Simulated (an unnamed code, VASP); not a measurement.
**NbPbI3 in VASP and in the unnamed code**

File POSCAR:

```
NbPbI3
1.0
    5.3095760000      0.0000000000      0.0000000000
    0.0000000000      5.3095760000      0.0000000000
    0.0000000000      0.0000000000      6.4914700000
Pb Nb I
1 1 3
Direct
    0.0000000000      0.0000000000      0.0000000000
    0.5000000000      0.5000000000      0.5677000000
    0.5000000000      0.5000000000      0.2087000000
    0.5000000000      0.0000000000      0.6919000000
    0.0000000000      0.5000000000      0.6919000000
```

INCAR.step1

```
PREC = Accurate
ENCUT = 520
ISMEAR = -1
SIGMA = 0.1
LREAL = F
LASPH = T
NELM = 80
NBANDS = 32
GGA = PE
ALGO = Normal
EDIFF = 1E-4
LWAVE = T
LCHARG = F
```

File INCAR.step2:

```
PREC = Accurate
ENCUT = 520
EDIFF = 1E-6
ISMEAR = -1
SIGMA = 0.1
LREAL = F
LASPH = T
NELM = 80
ALGO = Normal
ISIF = 2
LWAVE = F
LCHARG = F
METAGGA = R2SCAN
LMIXTAU = T
NBANDS = 32
ISTART = 1
```

Contents of KPOINTS:

```
regular mesh
0
Gamma
  7 7 5
```

Input for the unnamed code:

```yaml
crystal:
  lattice:
    - [5.309576, 0.0, 0.0]
    - [0.0, 5.309576, 0.0]
    - [0.0, 0.0, 6.49147]
  atoms:
    - { symbol: Pb, position: [0.0, 0.0, 0.0] }
    - { symbol: Nb, position: [0.5, 0.5, 0.5677] }
    - { symbol: I, position: [0.5, 0.5, 0.2087] }
    - { symbol: I, position: [0.5, 0.0, 0.6919] }
    - { symbol: I, position: [0.0, 0.5, 0.6919] }
  symmetry: { tolerance: 0.0003 }
kpoints:
  mp_grid: { grid: [7, 7, 5], shift: [0, 0, 0] }
  band_path:
    path:
      - [0.0, 0.0, 0.0]
      - [0.0, 0.5, 0.0]
      - [0.5, 0.5, 0.0]
      - [0.0, 0.0, 0.0]
      - [0.0, 0.0, 0.5]
      - [0.0, 0.5, 0.5]
      - [0.5, 0.5, 0.5]
      - [0.0, 0.0, 0.5]
      - [0.0, 0.5, 0.0]
      - [0.0, 0.5, 0.5]
      - [0.5, 0.5, 0.0]
    npoints: 6
magnetization:
  spin_polarized: false
scf:
  occupations: { method: fermi_dirac }
  lower_state_search: "off"
  max_iter: 200
hamiltonian:
  pseudopotentials: { kind: paw }
  xc: r2scan
basis:
  ecutwfc: 500
  fft_grid_basis: typed
output:
  forces: true
  stress: true
  eigenvalues: true
  bader: true
  populations: true
  elf: true
  write_potential: true
  volumetric_format: npy
  dos:
    e_range: [-12, 8]
    de: 0.05
    projected: { site_lists: { I: [I], Nb: [Nb], Pb: [Pb] } }
checkpoint:
  read: saved_state
```

Alike in both runs: task single point; functional r2SCAN; k mesh 7 × 7 × 5; no spin polarisation.

|  | VASP | unnamed code |
| --- | --- | --- |
| version | VASP 6.6.1 | unnamed code |
| potentials or method | VASP PAW PBE potentials, release 64 (Pb_d, Nb_sv, I) | PAW plane waves |
| plane-wave cutoff (eV) | 520 | 500 |
| occupations | fermi-dirac, width 0.1 eV | fermi-dirac |
| valence electrons in the cell | 48 | 78 |

```csv
,VASP,unnamed code,unnamed code less VASP
pressure (GPa),5.0,5.2,+0.14
"traceless stress, the component that is largest in VASP (GPa)",7.33,7.43,+0.104
rms of the force components (eV/Å),2.156,2.191,+0.0350
```

VASP's potentials were made for PBE, not for r2SCAN. Atom by atom the forces differ by 0.035 eV/Å (rms over components). VASP's potentials hold 48 valence electrons a cell and the unnamed code's 78, so a difference there can come from the potentials and not from the codes.

Neither program's run includes spin-orbit coupling.
